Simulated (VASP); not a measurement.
# BaTiO3 (P4mm) in VASP: notebook

BaTiO3 is run at these levels: r2SCAN; tasks: single point, relaxation of shape and atoms at fixed volume.

All numbers are computed with VASP 6.6.1; they aren't measurements. Logs are shortened: lines on timing, memory, paths and dates and some standing lists are left out, and cuts for length are marked.

### 1 The cell of the first run

Symmetry: P4mm, No. 99, tetragonal system. The conventional cell has a = 3.972 Å, b = 3.972 Å, c = 4.113 Å, α = 90.00°, β = 90.00°, γ = 90.00°. Ba (site symmetry 4mm) has 12 O at 2.79 to 2.92 Å and 8 Ti at 3.44 to 3.53 Å within 3.7 Å. Ti (site symmetry 4mm) has 6 O at 1.82 to 2.29 Å within 2.4 Å. Within 2.4 Å of O (site symmetry 4mm) lie 2 Ti at 1.82 to 2.29 Å. O (site symmetry 2mm) has 2 Ti at 1.99 Å within 2.6 Å.

### 2 Single point, r2SCAN

Contents of POSCAR:

```
BaTiO3
1.0
    3.9722193411      0.0000000000      0.0000000000
    0.0000000000      3.9722193411      0.0000000000
    0.0000000000      0.0000000000      4.1127994632
Ba Ti O
1 1 3
Direct
    0.0000000000      0.0000000000     -0.0044081746
    0.5000000000      0.5000000000      0.4774876501
    0.5000000000      0.5000000000      0.0346048340
    0.5000000000      0.0000000000      0.5176578452
    0.0000000000      0.5000000000      0.5176578452
```

Contents of INCAR.step1:

```
PREC = Accurate ; ENCUT = 520
ISMEAR = 0 ; SIGMA = 0.02
LREAL = False ; LASPH = True
NELM = 60 ; NBANDS = 28
GGA = PE ; ALGO = Normal
EDIFF = 1E-4 ; LWAVE = True
LCHARG = False
```

Contents of INCAR.step2:

```
PREC = Accurate ; ENCUT = 520
EDIFF = 1E-6 ; ISMEAR = 0
SIGMA = 0.02 ; LREAL = False
LASPH = True ; NELM = 60
ALGO = Normal ; ISIF = 2
LWAVE = False ; LCHARG = False
METAGGA = R2SCAN ; LMIXTAU = True
NBANDS = 28 ; ISTART = 1
```

Contents of KPOINTS:

```
Automatic mesh
0
Gamma
  8 8 8
```

Potentials or basis: VASP PAW PBE potentials, release 64 (Ba_sv, Ti_sv, O).

On the command line:

```
$ cat potpaw_PBE.64/Ba_sv/POTCAR potpaw_PBE.64/Ti_sv/POTCAR potpaw_PBE.64/O/POTCAR > POTCAR
$ cp INCAR.step1 INCAR
$ mpirun -np 1 vasp_std > vasp.out
$ cp INCAR.step2 INCAR
$ mpirun -np 1 vasp_std > vasp.out
```

OUTCAR:

```text
PREC = Accurate
   ENCUT = 520
   EDIFF = 1E-6
   ISMEAR = 0
   LREAL = False
   LASPH = True
   NELM = 60
   ISIF = 2
   METAGGA = R2SCAN
   ISTART = 1

 ion  position               nearest neighbor table
   1  0.000  0.000  0.996-   4 2.79   5 2.79   5 2.79   4 2.79   3 2.81   3 2.81   3 2.81   3 2.81
                             4 2.92   5 2.92   5 2.92   4 2.92   2 3.44   2 3.44   2 3.44   2 3.44
   2  0.500  0.500  0.477-   3 1.82   4 1.99   5 1.99   4 1.99   5 1.99   3 2.29   1 3.44   1 3.44
                             1 3.44   1 3.44   1 3.53   1 3.53   1 3.53   1 3.53
   3  0.500  0.500  0.035-   2 1.82   2 2.29   1 2.81   1 2.81   1 2.81   1 2.81
   4  0.500  0.000  0.518-   2 1.99   2 1.99   1 2.79   1 2.79   1 2.92   1 2.92
   5  0.000  0.500  0.518-   2 1.99   2 1.99   1 2.79   1 2.79   1 2.92   1 2.92

  LATTYP: Found a simple tetragonal cell.
 ALAT       =     3.9722193411
 C/A-ratio  =     1.0353908256

  Lattice vectors:

 A1 = (   3.9722193411,   0.0000000000,   0.0000000000)
 A2 = (   0.0000000000,   3.9722193411,   0.0000000000)
 A3 = (   0.0000000000,   0.0000000000,   4.1127994632)

Analysis of symmetry for initial positions (statically):
=====================================================================
 Subroutine PRICEL returns:
 Original cell was already a primitive cell.

 Routine SETGRP: Setting up the symmetry group for a
 simple tetragonal supercell.

 Subroutine GETGRP returns: Found  8 space group operations
 (whereof  8 operations were pure point group operations)
 out of a pool of 16 trial point group operations.

The static configuration has the point symmetry C_4v.

Analysis of symmetry for dynamics (positions and initial velocities):
=====================================================================
 Subroutine PRICEL returns:
 Original cell was already a primitive cell.

 Routine SETGRP: Setting up the symmetry group for a
 simple tetragonal supercell.

 Subroutine GETGRP returns: Found  8 space group operations
 (whereof  8 operations were pure point group operations)
 out of a pool of 16 trial point group operations.

The dynamic configuration has the point symmetry C_4v.

 Subroutine INISYM returns: Found  8 space group operations
 (whereof  8 operations are pure point group operations),
 and found     1 'primitive' translations

----------------------------------------------------------------------------------------

                                     Primitive cell

  volume of cell :      64.8939

  direct lattice vectors                    reciprocal lattice vectors
     3.972219341  0.000000000  0.000000000     0.251748434  0.000000000  0.000000000
     0.000000000  3.972219341  0.000000000     0.000000000  0.251748434  0.000000000
     0.000000000  0.000000000  4.112799463     0.000000000  0.000000000  0.243143389

  length of vectors
     3.972219341  3.972219341  4.112799463     0.251748434  0.251748434  0.243143389

  position of ions in fractional coordinates (direct lattice)
     0.000000000  0.000000000  0.995591825
     0.500000000  0.500000000  0.477487650
     0.500000000  0.500000000  0.034604834
     0.500000000  0.000000000  0.517657845
     0.000000000  0.500000000  0.517657845

  ion indices of the primitive-cell ions
   primitive index   ion index
                 1           1
                 2           2
                 3           3
                 4           4
                 5           5

----------------------------------------------------------------------------------------

 KPOINTS: Automatic mesh

Automatic generation of k-mesh.
 Grid dimensions read from file:
 generate k-points for:    8    8    8

 Generating k-lattice:

  Cartesian coordinates                     Fractional coordinates (reciprocal lattice)
     0.031468554  0.000000000  0.000000000     0.125000000  0.000000000  0.000000000
     0.000000000  0.031468554  0.000000000     0.000000000  0.125000000  0.000000000
     0.000000000  0.000000000  0.030392924     0.000000000  0.000000000  0.125000000

  Length of vectors
     0.031468554  0.031468554  0.030392924

  Shift w.r.t. Gamma in fractional coordinates (k-lattice)
     0.000000000  0.000000000  0.000000000

 Subroutine IBZKPT returns following result:
 ===========================================

 Found     75 irreducible k-points:

 Following reciprocal coordinates:
            Coordinates               Weight
  0.000000  0.000000  0.000000      1.000000
  0.125000  0.000000  0.000000      4.000000
  0.250000  0.000000  0.000000      4.000000
  0.375000  0.000000  0.000000      4.000000
  0.500000  0.000000  0.000000      2.000000
  0.125000  0.125000  0.000000      4.000000
[... 16 lines left out ...]
  0.375000  0.125000  0.125000     16.000000
  0.500000  0.125000  0.125000      8.000000
 [... further k-points ...]
   k-points           NKPTS =     75   k-points in BZ     NKDIM =     75   number of bands    NBANDS=     28
   number of dos      NEDOS =    301   number of ions     NIONS =      5
   total plane-waves  NPLWV =  28800
   dimension x,y,z NGX =    30 NGY =   30 NGZ =   32
   dimension x,y,z NGXF=    60 NGYF=   60 NGZF=   64
   ions per type =               1   1   3
   NGX,Y,Z   is equivalent  to a cutoff of  12.56, 12.56, 12.93 a.u.
   NGXF,Y,Z  is equivalent  to a cutoff of  25.11, 25.11, 25.87 a.u.
 SYSTEM =  unknown system
   PREC   = accura    normal or accurate (medium, high low for compatibility)
   ISTART =      1    job   : 0-new  1-cont  2-samecut
   ICHARG =      0    charge: 1-file 2-atom 10-const
   ISPIN  =      1    spin polarized calculation?
   LNONCOLLINEAR =      F non collinear calculations
   LSORBIT =      F    spin-orbit coupling
   LASPH  =      T    aspherical Exc in radial PAW
   ENCUT  =  520.0 eV  38.22 Ry    6.18 a.u.   7.39  7.39  7.65*2*pi/ulx,y,z
   NELM   =     60;   NELMIN=  2; NELMDL=  0     # of ELM steps
   EDIFF  = 0.1E-05   stopping-criterion for ELM
   LREAL  =      F    real-space projection
   EDIFFG = 0.1E-04   stopping-criterion for IOM
   NSW    =      0    number of steps for IOM
   IBRION =     -1    ionic relax: 0-MD 1-quasi-New 2-CG
   NFREE  =      0    steps in history (QN), initial steepest desc. (CG)
   ISIF   =      2    stress and relaxation
   ISYM   =      2    0-nonsym 1-usesym 2-fastsym
   POTIM  = 0.5000    time-step for ionic-motion
   TEBEG  =    0.0;   TEEND  =   0.0 temperature during run
   PSTRESS=    0.0 pullay stress
   NELECT =      40.0000    total number of electrons
   NUPDOWN=      -1.0000    fix difference up-down
   EMIN   =  10.00;   EMAX   =-10.00  energy-range for DOS
   EFERMI =   0.00;   METHOD = LEGACY
   ISMEAR =     0;   SIGMA  =   0.02  broadening in eV -4-tet -1-fermi 0-gaus
   EFERMI_NEDOS =   21; number of points for ismear=-14 and -15
   IALGO  =     38    algorithm
   IMIX   =      4    mixing-type and parameters
     AMIX     =   0.40;   BMIX     =  1.00
     AMIX_MAG =   1.60;   BMIX_MAG =  1.00
  volume/ion in A,a.u.               =      12.98        87.59
  Fermi-wavevector in a.u.,A,eV,Ry     =   1.393243  2.632847 26.410619  1.941126
  Thomas-Fermi vector in A             =   2.516908
   LORBIT       =      0    0 simple, 1 ext, 2 COOP (PROOUT), +10 PAW based schemes
   METAGGA = R2SCAN    functional components
   LHFCALC =     F    Hartree Fock is set to
   AEXX    =    0.0000 exact exchange contribution
   IVDW    =     0    specifies the selected vdW correction
   LEPSILON=     F    determine dielectric tensor
   LRPA    =     F    only Hartree local field effects (RPA)
 non-spin polarized calculation
 Gauss-broadening in eV      SIGMA  =   0.02
  energy-cutoff  :      520.00
  volume of cell :       64.89
 maximum number of plane-waves:      1779
 NGX is ok and might be reduce to    30

 number of electron      39.9999984 magnetization

 Free energy of the ion-electron system (eV)
  ---------------------------------------------------
  ext. energy  EPLUGINS =         0.00000000
  ---------------------------------------------------
  free energy    TOTEN  =       -74.25936323 eV

  energy without entropy =      -74.25936323  energy(sigma->0) =      -74.25936323

 E-fermi :   3.7329     XC(G=0): -11.8326

 val. band max:        3.5990589867   @ k =   0.5000   0.5000   0.5000
 cond. band min:       5.8092636278   @ k =   0.0000   0.0000   0.0000
 fundamental gap:      2.2102046411
 Fermi energy:         3.7328686940

 k-point     1 :       0.0000    0.0000    0.0000
  band No.  band energies     occupation
      1     -55.2039      2.00000
      2     -30.4722      2.00000
      3     -30.3581      2.00000
      4     -30.3581      2.00000
      5     -22.1101      2.00000
      6     -14.3952      2.00000
[... 20 lines left out ...]
     27       9.2138      0.00000
     28      11.5381      0.00000

 k-point     2 :       0.1250    0.0000    0.0000
  band No.  band energies     occupation
      1     -55.2037      2.00000
      2     -30.4718      2.00000
      3     -30.3674      2.00000
      4     -30.3578      2.00000
      5     -22.0914      2.00000
      6     -14.4032      2.00000
[... 20 lines left out ...]
     27       9.5172      0.00000
     28      11.9154      0.00000

 k-point     3 :       0.2500    0.0000    0.0000
  band No.  band energies     occupation
      1     -55.2033      2.00000
      2     -30.4710      2.00000
      3     -30.3899      2.00000
      4     -30.3570      2.00000
      5     -22.0455      2.00000
      6     -14.4684      2.00000
[... 20 lines left out ...]
     27      10.2820      0.00000
     28      12.3856      0.00000

 k-point     4 :       0.3750    0.0000    0.0000
  band No.  band energies     occupation
      1     -55.2028      2.00000
      2     -30.4701      2.00000
      3     -30.4122      2.00000
      4     -30.3562      2.00000
      5     -21.9986      2.00000
      6     -14.5722      2.00000
[... 578 lines left out ...]
     27      10.6809      0.00000
     28      12.4146      0.00000

 k-point    23 :       0.3750    0.1250    0.1250
  band No.  band energies     occupation
      1     -55.2025      2.00000
      2     -30.4759      2.00000
      3     -30.4114      2.00000
      4     -30.3652      2.00000
      5     -21.9762      2.00000
      6     -14.4545      2.00000
[... 20 lines left out ...]
     27      11.5876      0.00000
     28      12.6823      0.00000

 k-point    24 :       0.5000    0.1250    0.1250
  band No.  band energies     occupation
      1     -55.2023      2.00000
      2     -30.4755      2.00000
      3     -30.4206      2.00000
      4     -30.3648      2.00000
      5     -21.9583      2.00000
      6     -14.4893      2.00000
[... 20 lines left out ...]
     27      12.0025      0.00000
     28      12.8210      0.00000

 [... further k-points ...]
[... 5 lines left out ...]
  --------------------------------------------------------------------------------------
  -------------------------------------------------------------------------------------
  Total        0.7578058      0.7578058      0.8243113      0.0000000     -0.0000000      0.0000000
  in kB       18.7096022     18.7096022     20.3515684      0.0000000     -0.0000000      0.0000000
  external PRESSURE =      19.2569243 kB  Pullay stress =       0.0000000 kB

 VOLUME and BASIS-vectors are now :
 -----------------------------------------------------------------------------
  energy-cutoff  :      520.00
  volume of cell :       64.89
      direct lattice vectors                 reciprocal lattice vectors
     3.972219341  0.000000000  0.000000000     0.251748434  0.000000000  0.000000000
     0.000000000  3.972219341  0.000000000     0.000000000  0.251748434  0.000000000
     0.000000000  0.000000000  4.112799463     0.000000000  0.000000000  0.243143389

 POSITION                                       TOTAL-FORCE (eV/Angst)
 -----------------------------------------------------------------------------------
      0.00000      0.00000      4.09467         0.000000     -0.000000      0.029577
      1.98611      1.98611      1.96381         0.000000     -0.000000      0.165586
      1.98611      1.98611      0.14232         0.000000      0.000000     -0.158779
      1.98611      0.00000      2.12902         0.000000     -0.000000     -0.018192
      0.00000      1.98611      2.12902        -0.000000      0.000000     -0.018192
 -----------------------------------------------------------------------------------
    total drift:                                0.000000      0.000000     -0.003435

  FREE ENERGIE OF THE ION-ELECTRON SYSTEM (eV)
  ---------------------------------------------------
  free  energy   TOTEN  =       -74.2593632307 eV

  energy  without entropy=      -74.2593632307  energy(sigma->0) =      -74.25936323
```

It took 8.7 min on 1 thread of Intel Xeon (Emerald Rapids), shared host; peak memory 0.27 GiB.

What came out:

```yaml
Free_energy: -74.2594 eV
Pressure: 1.9 GPa
Largest_force: 0.166 eV/Å
Band_gap_on_the_k_mesh: 2.21 eV (least direct gap 2.71 eV)
```

Forces on the atoms (eV/Å):
```
Ba   0.000  0.000  0.030
Ti   0.000  0.000  0.166
O    0.000  0.000 -0.159
O    0.000  0.000 -0.018
O    0.000  0.000 -0.018
```

Stress tensor (GPa, compression positive):
```
1.87 0.00 0.00
0.00 1.87 0.00
0.00 0.00 2.04
```

Caveat: the PAW data sets were made with another functional, which shifts forces and pressure a little; spin-orbit coupling is left out, which moves the levels of the heavy elements. r2SCAN opens gaps a little over a GGA but as a rule still falls short of measured ones.

### 3 Relaxation of shape and atoms at fixed volume, r2SCAN (13.76 Å³/atom)

This run uses another cell than the first one, of 13.76 Å³/atom.

Contents of POSCAR:

```
BaTiO3
1.0
    4.0189314893      0.0000000000      0.0000000000
    0.0000000000      4.0189314893      0.0000000000
    0.0000000000      0.0000000000      4.2588198655
Ba Ti O
1 1 3
Direct
    0.0000000000      0.0000000000     -0.0106728225
    0.5000000000      0.5000000000      0.4708627886
    0.5000000000      0.5000000000      0.0436905246
    0.5000000000      0.0000000000      0.5195597547
    0.0000000000      0.5000000000      0.5195597547
```

Contents of INCAR.step1:

```
SYSTEM = BaTiO3
PREC     = Accurate       ! precision mode
ENCUT    = 600            ! plane-wave cutoff, eV
ISMEAR   = 0              ! smearing method
SIGMA    = 0.02           ! smearing width, eV
LREAL    = .FALSE.        ! projectors in reciprocal space
LASPH    = .TRUE.         ! aspherical terms in the spheres
NELM     = 100            ! most SCF steps
GGA      = PE             ! functional
ALGO     = Normal         ! electronic algorithm
EDIFF    = 1E-4           ! SCF threshold, eV
LWAVE    = .TRUE.         ! write WAVECAR
LCHARG   = .FALSE.        ! write CHGCAR
```

Contents of INCAR.step2:

```
SYSTEM = BaTiO3
PREC     = Accurate       ! precision mode
ENCUT    = 600            ! plane-wave cutoff, eV
EDIFF    = 1E-6           ! SCF threshold, eV
ISMEAR   = 0              ! smearing method
SIGMA    = 0.02           ! smearing width, eV
LREAL    = .FALSE.        ! projectors in reciprocal space
LASPH    = .TRUE.         ! aspherical terms in the spheres
NELM     = 100            ! most SCF steps
ALGO     = Normal         ! electronic algorithm
ISIF     = 4              ! what is computed and relaxed
LWAVE    = .FALSE.        ! write WAVECAR
LCHARG   = .FALSE.        ! write CHGCAR
METAGGA  = R2SCAN         ! meta-GGA
LMIXTAU  = .TRUE.       
IBRION   = 2              ! ionic algorithm
NSW      = 50             ! ionic steps
EDIFFG   = -0.01          ! ionic threshold
ISTART   = 1
```

Contents of KPOINTS:

```
regular mesh
0
G
  8 8 8
  0 0 0
```

Potentials or basis: VASP PAW PBE potentials, release 64 (Ba_sv, Ti_sv, O).

On the command line:

```
$ cat potpaw_PBE.64/Ba_sv/POTCAR potpaw_PBE.64/Ti_sv/POTCAR potpaw_PBE.64/O/POTCAR > POTCAR
$ cp INCAR.step1 INCAR
$ mpirun -np 1 vasp_std > vasp.out
$ cp INCAR.step2 INCAR
$ mpirun -np 1 vasp_std > vasp.out
```

Wall time 87 min (1 thread of Oxide Virtual Turin-like, shared host); peak memory 0.29 GiB.

Results (log left out):

- Free energy: -74.2280 eV
- Energy gained by relaxing: 0.8 meV/atom
- Ionic steps: 13
- Pressure after relaxing: -4.5 GPa
- Band gap on the k mesh: 2.16 eV (least direct gap 2.80 eV)

Step by step:
```csv
step,energy change (eV),largest force (eV/Å),pressure (GPa),volume (Å³)
1,0.0000,0.2133,-5.70,68.79
2,-0.0018,0.0519,-5.19,68.79
3,-0.0018,0.0601,-5.16,68.79
4,-0.0032,0.0251,-4.94,68.79
5,-0.0036,0.0377,-4.79,68.79
6,-0.0036,0.0449,-4.74,68.79
7,-0.0039,0.0339,-4.67,68.79
8,-0.0040,0.0400,-4.58,68.79
9,-0.0041,0.0383,-4.60,68.79
10,-0.0042,0.0257,-4.52,68.79
11,-0.0042,0.0367,-4.45,68.79
12,-0.0042,0.0262,-4.47,68.79
13,-0.0042,0.0017,-4.46,68.79
```

Final structure:
```yaml
crystal:
  lattice:
    - [3.99627, 0.00000, 0.00000]
    - [0.00000, 3.99627, 0.00000]
    - [0.00000, 0.00000, 4.30726]
  atoms:
    - { symbol: Ba, position: [0.00000, 0.00000, 0.98603] }
    - { symbol: Ti, position: [0.50000, 0.50000, 0.46781] }
    - { symbol: O, position: [0.50000, 0.50000, 0.04925] }
    - { symbol: O, position: [0.50000, 0.00000, 0.51996] }
    - { symbol: O, position: [0.00000, 0.50000, 0.51996] }
```

Levels at points of the mesh, in eV from the valence-band top:
| k point | band 17 | band 18 | band 19 | band 20 | band 21 | band 22 | band 23 | band 24 |
| --- | --- | --- | --- | --- | --- | --- | --- | --- |
| (0.00, 0.00, 0.00) | -1.42 | -1.21 | -0.64 | -0.64 | 2.16 | 2.88 | 2.88 | 4.20 |
| (0.50, 0.00, 0.00) | -1.98 | -1.81 | -1.73 | -1.59 | 2.92 | 3.70 | 3.82 | 4.29 |
| (0.50, 0.50, 0.00) | -2.26 | -1.24 | -1.24 | -0.05 | 3.86 | 3.86 | 4.15 | 4.21 |
| (0.00, 0.00, 0.50) | -2.14 | -1.99 | -0.78 | -0.78 | 2.26 | 3.69 | 3.69 | 4.21 |
| (0.50, 0.00, 0.50) | -1.99 | -1.33 | -1.20 | -0.68 | 3.70 | 3.76 | 3.94 | 4.99 |
| (0.50, 0.50, 0.50) | -2.76 | -0.63 | -0.63 | 0.00 | 4.17 | 4.17 | 4.34 | 6.17 |

Caveat: the PAW data sets were made with another functional, which shifts forces and pressure a little; spin-orbit coupling is left out, which moves the levels of the heavy elements. A k mesh can miss the band edges.
